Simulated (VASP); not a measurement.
# TaSe2 in VASP: single point with PBE+D3(BJ)

Aim: the single point of TaSe2 with PBE+D3(BJ).

Program: VASP 6.6.1. These are calculated values, not measurements. Logs are shortened: lines on timing, memory, paths and dates and some standing lists are left out, and cuts for length are marked.

## Step 1: The cell of the first run

The cell holds a slab with vacuum, 12 atoms: a = 3.427 Å, b = 3.427 Å, c = 70.724 Å, α = 90.00°, β = 90.00°, γ = 120.00°.

## Step 2: Single point, PBE+D3(BJ)

INCAR

```
PREC = Accurate ; ENCUT = 400
EDIFF = 1E-6 ; ISMEAR = 0
SIGMA = 0.05 ; LREAL = F
LASPH = T ; NELM = 120
ALGO = Normal ; ISIF = 2
LWAVE = F ; LCHARG = F
LDIPOL = T ; IDIPOL = 3
DIPOL = 0.5 0.5 0.473 ; GGA = PE
IVDW = 12 ; NBANDS = 58
GGA_COMPAT = F ; NELMDL = -8
```

KPOINTS

```
regular mesh
0
Gamma
  12 12 1
```

POSCAR

```
TaSe2
1.0
    3.4268859555      0.0000000003      0.0000000000
   -1.7134429780      2.9677702932      0.0000000000
    0.0000000000      0.0000000000     70.7241581485
Se Ta
8 4
Direct
    0.3333333333      0.6666666667      0.3145103987
    0.3333333333      0.6666666667      0.3620702104
    0.6666666667      0.3333333333      0.4045178427
    0.6666666667      0.3333333333      0.4520005499
    0.3333333333      0.6666666667      0.4942695775
    0.3333333333      0.6666666667      0.5417522847
    0.6666666667      0.3333333333      0.5841999170
    0.6666666667      0.3333333333      0.6317597286
    0.6666666667      0.3333333333      0.3383841406
    0.3333333333      0.6666666667      0.4282731716
    0.6666666667      0.3333333333      0.5179969558
    0.3333333333      0.6666666667      0.6078859868
```

Potentials or basis: VASP PAW PBE potentials, release 64 (Se, Ta_pv).

Run with:

```bash
> cat potpaw_PBE.64/Se/POTCAR potpaw_PBE.64/Ta_pv/POTCAR > POTCAR
> mpirun -np 1 vasp_std > vasp.out
```

OUTCAR:

```text
PREC = Accurate
   ENCUT = 400
   EDIFF = 1E-6
   ISMEAR = 0
   LREAL = F
   LASPH = T
   NELM = 120
   ISIF = 2
   GGA = PE
   IVDW = 12
   NELMDL = -8
 IVDW          = 12

 ion  position               nearest neighbor table
   1  0.333  0.667  0.315-   9 2.60   9 2.60   9 2.60
   2  0.333  0.667  0.362-   9 2.59   9 2.59   9 2.59
   3  0.667  0.333  0.405-  10 2.60  10 2.60  10 2.60
   4  0.667  0.333  0.452-  10 2.59  10 2.59  10 2.59
   5  0.333  0.667  0.494-  11 2.59  11 2.59  11 2.59
   6  0.333  0.667  0.542-  11 2.60  11 2.60  11 2.60
   7  0.667  0.333  0.584-  12 2.59  12 2.59  12 2.59
   8  0.667  0.333  0.632-  12 2.60  12 2.60  12 2.60
   9  0.667  0.333  0.338-   2 2.59   2 2.59   2 2.59   1 2.60   1 2.60   1 2.60
  10  0.333  0.667  0.428-   4 2.59   4 2.59   4 2.59   3 2.60   3 2.60   3 2.60
  11  0.667  0.333  0.518-   5 2.59   5 2.59   5 2.59   6 2.60   6 2.60   6 2.60
  12  0.333  0.667  0.608-   7 2.59   7 2.59   7 2.59   8 2.60   8 2.60   8 2.60

  LATTYP: Found a hexagonal cell.
 ALAT       =     3.4268859555
 C/A-ratio  =    20.6380250370

  Lattice vectors:

 A1 = (   3.4268859555,   0.0000000003,   0.0000000000)
 A2 = (  -1.7134429780,   2.9677702932,   0.0000000000)
 A3 = (   0.0000000000,   0.0000000000,  70.7241581485)

Analysis of symmetry for initial positions (statically):
=====================================================================
 Subroutine PRICEL returns:
 Original cell was already a primitive cell.

 Routine SETGRP: Setting up the symmetry group for a
 hexagonal supercell.

 Subroutine GETGRP returns: Found 12 space group operations
 (whereof  6 operations were pure point group operations)
 out of a pool of 24 trial point group operations.

The static configuration has the point symmetry C_3v.
 The point group associated with its full space group is D_3d.

Analysis of symmetry for dynamics (positions and initial velocities):
=====================================================================
 Subroutine PRICEL returns:
 Original cell was already a primitive cell.

 Routine SETGRP: Setting up the symmetry group for a
 hexagonal supercell.

 Subroutine GETGRP returns: Found 12 space group operations
 (whereof  6 operations were pure point group operations)
 out of a pool of 24 trial point group operations.

The dynamic configuration has the point symmetry C_3v.
 The point group associated with its full space group is D_3d.

 Subroutine INISYM returns: Found 12 space group operations
 (whereof  6 operations are pure point group operations),
 and found     1 'primitive' translations

----------------------------------------------------------------------------------------

                                     Primitive cell

  volume of cell :     719.2796

  direct lattice vectors                    reciprocal lattice vectors
     3.426885955  0.000000000  0.000000000     0.291810119  0.168476651  0.000000000
    -1.713442978  2.967770293  0.000000000    -0.000000000  0.336953302  0.000000000
     0.000000000  0.000000000 70.724158148     0.000000000  0.000000000  0.014139440

  length of vectors
     3.426885955  3.426885956 70.724158148     0.336953302  0.336953302  0.014139440

  position of ions in fractional coordinates (direct lattice)
     0.333333333  0.666666667  0.314510399
     0.333333333  0.666666667  0.362070210
     0.666666667  0.333333333  0.404517843
     0.666666667  0.333333333  0.452000550
     0.333333333  0.666666667  0.494269577
     0.333333333  0.666666667  0.541752285
     0.666666667  0.333333333  0.584199917
     0.666666667  0.333333333  0.631759729
     0.666666667  0.333333333  0.338384141
     0.333333333  0.666666667  0.428273172
     0.666666667  0.333333333  0.517996956
     0.333333333  0.666666667  0.607885987

  ion indices of the primitive-cell ions
   primitive index   ion index
                 1           1
                 2           2
                 3           3
                 4           4
                 5           5
                 6           6
                 7           7
                 8           8
                 9           9
                10          10
                11          11
                12          12

----------------------------------------------------------------------------------------

 KPOINTS: regular mesh

Automatic generation of k-mesh.
 Grid dimensions read from file:
 generate k-points for:   12   12    1

 Generating k-lattice:

  Cartesian coordinates                     Fractional coordinates (reciprocal lattice)
     0.024317510  0.014039721  0.000000000     0.083333333  0.000000000  0.000000000
    -0.000000000  0.028079442  0.000000000     0.000000000  0.083333333  0.000000000
     0.000000000  0.000000000  0.014139440     0.000000000  0.000000000  1.000000000

  Length of vectors
     0.028079442  0.028079442  0.014139440

  Shift w.r.t. Gamma in fractional coordinates (k-lattice)
     0.000000000  0.000000000  0.000000000

 Subroutine IBZKPT returns following result:
 ===========================================

 Found     19 irreducible k-points:

 Following reciprocal coordinates:
            Coordinates               Weight
  0.000000  0.000000  0.000000      1.000000
  0.083333  0.000000  0.000000      6.000000
  0.166667  0.000000  0.000000      6.000000
  0.250000  0.000000  0.000000      6.000000
  0.333333  0.000000  0.000000      6.000000
  0.416667  0.000000  0.000000      6.000000
[... 11 lines left out ...]
  0.333333  0.250000  0.000000     12.000000
  0.333333  0.333333  0.000000      2.000000
   k-points           NKPTS =     19   k-points in BZ     NKDIM =     19   number of bands    NBANDS=     58
   number of dos      NEDOS =    301   number of ions     NIONS =     12
   total plane-waves  NPLWV = 276480
   dimension x,y,z NGX =    24 NGY =   24 NGZ =  480
   dimension x,y,z NGXF=    48 NGYF=   48 NGZF=  960
   ions per type =               8   4
   NGX,Y,Z   is equivalent  to a cutoff of  11.64, 11.64, 11.28 a.u.
   NGXF,Y,Z  is equivalent  to a cutoff of  23.29, 23.29, 22.57 a.u.
 SYSTEM =  unknown system
   PREC   = accura    normal or accurate (medium, high low for compatibility)
   ISTART =      0    job   : 0-new  1-cont  2-samecut
   ICHARG =      2    charge: 1-file 2-atom 10-const
   ISPIN  =      1    spin polarized calculation?
   LNONCOLLINEAR =      F non collinear calculations
   LSORBIT =      F    spin-orbit coupling
   LASPH  =      T    aspherical Exc in radial PAW
   ENCUT  =  400.0 eV  29.40 Ry    5.42 a.u.   5.59  5.59115.33*2*pi/ulx,y,z
   NELM   =    120;   NELMIN=  2; NELMDL= -8     # of ELM steps
   EDIFF  = 0.1E-05   stopping-criterion for ELM
   LREAL  =      F    real-space projection
   EDIFFG = 0.1E-04   stopping-criterion for IOM
   NSW    =      0    number of steps for IOM
   IBRION =     -1    ionic relax: 0-MD 1-quasi-New 2-CG
   NFREE  =      0    steps in history (QN), initial steepest desc. (CG)
   ISIF   =      2    stress and relaxation
   ISYM   =      2    0-nonsym 1-usesym 2-fastsym
   POTIM  = 0.5000    time-step for ionic-motion
   TEBEG  =    0.0;   TEEND  =   0.0 temperature during run
   PSTRESS=    0.0 pullay stress
   NELECT =      92.0000    total number of electrons
   NUPDOWN=      -1.0000    fix difference up-down
   EMIN   =  10.00;   EMAX   =-10.00  energy-range for DOS
   EFERMI =   0.00;   METHOD = LEGACY
   ISMEAR =     0;   SIGMA  =   0.05  broadening in eV -4-tet -1-fermi 0-gaus
   EFERMI_NEDOS =   21; number of points for ismear=-14 and -15
   IALGO  =     38    algorithm
   IMIX   =      4    mixing-type and parameters
     AMIX     =   0.40;   BMIX     =  1.00
     AMIX_MAG =   1.60;   BMIX_MAG =  1.00
  volume/ion in A,a.u.               =      59.94       404.49
  Fermi-wavevector in a.u.,A,eV,Ry     =   0.824843  1.558728  9.256951  0.680367
  Thomas-Fermi vector in A             =   1.936599
   LORBIT       =      0    0 simple, 1 ext, 2 COOP (PROOUT), +10 PAW based schemes
   GGA     = PE    functional components
   LHFCALC =     F    Hartree Fock is set to
   AEXX    =    0.0000 exact exchange contribution
   IVDW    =    12    specifies the selected vdW correction
   LEPSILON=     F    determine dielectric tensor
   LRPA    =     F    only Hartree local field effects (RPA)
 non-spin polarized calculation
 Gauss-broadening in eV      SIGMA  =   0.05
  energy-cutoff  :      400.00
  volume of cell :      719.28
 maximum number of plane-waves:     13227
 NGX is ok and might be reduce to    24
   NGX = 11   NGY = 11   NGZ =231

 dipolmoment           0.000000      0.000000     -0.000002 electrons x Angstroem

 number of electron      91.9999998 magnetization

 dipolmoment           0.000000      0.000000      0.000004 electrons x Angstroem

 Free energy of the ion-electron system (eV)
  ---------------------------------------------------
  ext. energy  EPLUGINS =         0.00000000
  ---------------------------------------------------
  free energy    TOTEN  =       -84.82704277 eV

  energy without entropy =      -84.81347634  energy(sigma->0) =      -84.82025956

 E-fermi :  -1.9479     XC(G=0):  -3.9303

 val. band max:       -1.9645078448   @ k =   0.3333   0.1667   0.0000
 cond. band min:      -1.9221754376   @ k =   0.4167   0.0833   0.0000
 fundamental gap:      0.0423324072
 Fermi energy:        -1.9479460931

 k-point     1 :       0.0000    0.0000    0.0000
  band No.  band energies     occupation
      1     -36.5087      2.00000
      2     -36.5087      2.00000
      3     -36.5076      2.00000
      4     -36.5075      2.00000
      5     -36.4373      2.00000
      6     -36.4373      2.00000
[... 1148 lines left out ...]
     57       2.1578      0.00000
     58       2.2506      0.00000

------------------------ aborting loop because EDIFF is reached ----------------------------------------

 vacuum level on the upper side and lower side of the slab       (xc-potential included)        -0.005        -0.005

 Edisp (eV)   -4.98512

 E8    (eV) :    -2.2854

  FORCE on cell =-STRESS in cart. coord.  units (eV):
  Direction    XX          YY          ZZ          XY          YZ          ZX
  --------------------------------------------------------------------------------------
  -------------------------------------------------------------------------------------
  Total       0.23238     0.23238     0.39191     0.00000     0.00000     0.00000
  in kB       0.51762     0.51762     0.87296     0.00000     0.00000     0.00000
  external pressure =        0.64 kB  Pullay stress =        0.00 kB

 VOLUME and BASIS-vectors are now :
 -----------------------------------------------------------------------------
  energy-cutoff  :      400.00
  volume of cell :      719.28
      direct lattice vectors                 reciprocal lattice vectors
     3.426885955  0.000000000  0.000000000     0.291810119  0.168476651  0.000000000
    -1.713442978  2.967770293  0.000000000    -0.000000000  0.336953302  0.000000000
     0.000000000  0.000000000 70.724158148     0.000000000  0.000000000  0.014139440

 POSITION                                       TOTAL-FORCE (eV/Angst)
 -----------------------------------------------------------------------------------
     -0.00000      1.97851     22.24348        -0.000000      0.000000     -0.035444
     -0.00000      1.97851     25.60711        -0.000000     -0.000000      0.037097
      1.71344      0.98926     28.60918         0.000000     -0.000000     -0.034080
      1.71344      0.98926     31.96736         0.000000      0.000000      0.034063
     -0.00000      1.97851     34.95680        -0.000000     -0.000000     -0.034063
     -0.00000      1.97851     38.31497        -0.000000      0.000000      0.034080
      1.71344      0.98926     41.31705         0.000000      0.000000     -0.037097
      1.71344      0.98926     44.68067         0.000000     -0.000000      0.035444
      1.71344      0.98926     23.93193        -0.000000      0.000000     -0.002369
     -0.00000      1.97851     30.28926         0.000000     -0.000000      0.000013
      1.71344      0.98926     36.63490        -0.000000      0.000000     -0.000013
     -0.00000      1.97851     42.99222         0.000000      0.000000      0.002369
 -----------------------------------------------------------------------------------
    total drift:                                0.000000      0.000000      0.000209

  FREE ENERGIE OF THE ION-ELECTRON SYSTEM (eV)
  ---------------------------------------------------
  free  energy   TOTEN  =       -89.8121657839 eV

  energy  without entropy=      -89.7985993570  energy(sigma->0) =      -89.80538257

 vacuum level on the upper side and lower side of the slab         3.463         3.463
```

Run time: 35 min. Hardware: 1 thread of Intel Xeon Platinum 8375C at 2.90GHz (Ice Lake), shared host; peak memory 0.85 GiB.

Results:

```yaml
Free_energy: -89.8122 eV
Largest_force: 0.037 eV/Å
Band_gap_on_the_k_mesh: zero (bands 46 and 47 overlap by 1.18 eV)
Dispersion_energy_per_atom: -0.415 eV
```

Forces on the atoms (eV/Å):
```
Se   0.000  0.000 -0.035
Se   0.000  0.000  0.037
Se   0.000  0.000 -0.034
Se   0.000  0.000  0.034
Se   0.000  0.000 -0.034
Se   0.000  0.000  0.034
Se   0.000  0.000 -0.037
Se   0.000  0.000  0.035
Ta   0.000  0.000 -0.002
Ta   0.000  0.000  0.000
Ta   0.000  0.000  0.000
Ta   0.000  0.000  0.002
```

Caveat: spin-orbit coupling is left out, which moves the levels of the heavy elements.
